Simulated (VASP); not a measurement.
Write the native input for VASP 6.6.1 that does the following.

```
Task                   : single point
Functional             : LDA
Potentials or basis    : VASP PAW LDA potentials, release 64 (N)
Cutoff                 : 520 eV
k mesh                 : 1 × 1 × 1
Occupations            : gaussian, width 0.005 eV
Spin                   : collinear spin, ferromagnetic start
Starting moments       : [3.0] μB
Dipole correction      : no
Further INCAR settings : ALGO = Normal; EDIFF = 1e-06; NBANDS = 12; NELMDL = -8
```

The structure of N lies in POSCAR:

```
N
1.0
   10.0000000000      0.0000000000      0.0000000000
    0.0000000000     10.3000000000      0.0000000000
    0.0000000000      0.0000000000     10.6000000000
N
1
Direct
    0.5000000000      0.4854368932      0.4716981132
```

These files were run (other wordings do the same):

INCAR

```
PREC = Accurate
ENCUT = 520
EDIFF = 1E-6
ISMEAR = 0
SIGMA = 0.005
LREAL = False
LASPH = True
NELM = 200
ALGO = Normal
ISIF = 2
LWAVE = False
LCHARG = True
ISPIN = 2
MAGMOM = 3
LORBIT = 11
LELF = True
LVHAR = True
NBANDS = 12
GGA_COMPAT = False
NELMDL = -8
```

KPOINTS

```
regular mesh
0
Gamma
  1 1 1
```

Potentials or basis: VASP PAW LDA potentials, release 64 (N).

Run with:

```bash
$ cat potpaw_LDA.64/N/POTCAR > POTCAR
$ mpirun -np 1 vasp_gam > vasp.out
```

Results of the run:

```yaml
Gap_between_the_frontier_levels: 3.88 eV
Net_moment: 3.00 μB per cell
Site_moments: N +1.93 μB
Valence_electrons_inside_the_program's_atomic_spheres: N 3.24
```

It took 2.7 min on 1 thread of Intel Xeon 8259CL, on a shared host, peak memory 0.78 GiB.
